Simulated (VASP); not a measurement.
Co:

```
CELL_PARAMETERS angstrom
4.45786 0.00000 0.00000
0.00000 4.45786 0.00000
0.00000 0.00000 4.45786
ATOMIC_POSITIONS crystal
Co 0.00000 0.00000 0.00000
Co 0.50000 0.50000 0.50000
Co 0.25000 0.00000 0.50000
Co 0.75000 0.00000 0.50000
Co 0.50000 0.25000 0.00000
Co 0.50000 0.75000 0.00000
Co 0.00000 0.50000 0.25000
Co 0.00000 0.50000 0.75000
```

- Program: VASP 6.6.1
- Task: relaxation of cell and atoms
- Functional: PBEsol
- Potentials or basis: VASP PAW PBE potentials, release 64 (Co)
- Cutoff: 600 eV
- k mesh: 6 × 6 × 6
- Occupations: fermi-dirac, width 0.1 eV
- Spin: no spin polarisation

At the start: pressure -19.0 GPa; volume 11.07 Å³/atom.

Task: Where does the relaxation end?

Result: Over 4 steps the energy falls by 60.7 meV/atom and the volume is 10.14 Å³/atom (-8.4 %); space group Pm-3n (No. 223, to 0.1 Å) before and after.

The path:
| step | energy change (eV) | largest force (eV/Å) | pressure (GPa) | volume (Å³) |
| --- | --- | --- | --- | --- |
| 1 | 0.0000 | 0.0000 | -19.04 | 88.59 |
| 2 | 0.3897 | 0.0000 | 37.39 | 72.76 |
| 3 | -0.4857 | 0.0000 | -0.53 | 81.27 |
| 4 | -0.4860 | 0.0000 | -0.06 | 81.13 |

Final structure:
```
Co
1.0
     4.32899    0.00000    0.00000
     0.00000    4.32899    0.00000
     0.00000    0.00000    4.32899
Co
8
Direct
  0.00000 0.00000 0.00000
  0.50000 0.50000 0.50000
  0.25000 0.00000 0.50000
  0.75000 0.00000 0.50000
  0.50000 0.25000 0.00000
  0.50000 0.75000 0.00000
  0.00000 0.50000 0.25000
  0.00000 0.50000 0.75000
```

Caveat: the PAW data sets were made with another functional, which shifts forces and pressure a little; the run has no spin polarisation.

The PBEsol cell relaxation behind this (8 atoms in its input) took 3.4 min (wall time) on one MPI rank of Intel Xeon Platinum 8488C (Sapphire Rapids). The command was `mpirun -np 1 vasp_std > vasp.out`. The host was shared with other jobs, which can slow a run.
